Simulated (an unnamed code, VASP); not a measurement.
# RbH6Pt: VASP beside the unnamed code

```
Rb H Pt
1.0
     7.41657    0.00000    0.00000
    -3.70828    6.42294    0.00000
     0.00000    0.00000    6.01621
Rb H Pt
1 6 1
Direct
  0.00000 0.00000 0.00000
  0.52922 0.47078 0.00000
  0.52922 0.05845 0.00000
  0.94155 0.47078 0.00000
  0.47078 0.52922 0.00000
  0.47078 0.94155 0.00000
  0.05845 0.52922 0.00000
  0.00000 0.00000 0.50000
```

Alike in both runs: functional PBE; k mesh 6 × 6 × 6; occupations gaussian, width 0.1 eV; no spin polarisation.

The unnamed code relaxed the structure, and its values are those at the end. VASP's run is a single point on that final structure, the one shown.

```csv
,VASP,unnamed code
version,VASP 6.6.1,unnamed code
potentials or method,"VASP PAW PBE potentials, release 64 (Rb_sv, H, Pt)","scalar-relativistic, plane waves, PAW"
plane-wave cutoff (eV),520,420
valence electrons in the cell,25,33
```

The unnamed code gave:

| Quantity | Value |
| --- | --- |
| gap on the k mesh at the Fermi level (eV) | none |
| pressure (GPa) | 0.0 |
| rms of the force components (eV/Å) | 0.002 |

Which values does VASP return?

gap on the k mesh at the Fermi level (eV): none; pressure (GPa): 0.0; rms of the force components (eV/Å): 0.007.

A gap of «none» marks a metal or a gap that the smearing closes. VASP's potentials hold 25 valence electrons a cell and the unnamed code's 33, so a difference there can come from the potentials and not from the codes.

Neither program's run includes spin-orbit coupling.

Run times:

- unnamed code: 87 s of wall time on 1 thread of an Arm Neoverse V1, started by `dft run input.yaml --threads 1 --pin off --max-ram 2560MiB --backend cpu --events-out ev --progress --plain --runs-dir out`.

Each run was timed once on a host shared with other jobs, which can slow it. The unnamed code's time covers its whole relaxation, of 8 steps. The unnamed code was a development build.
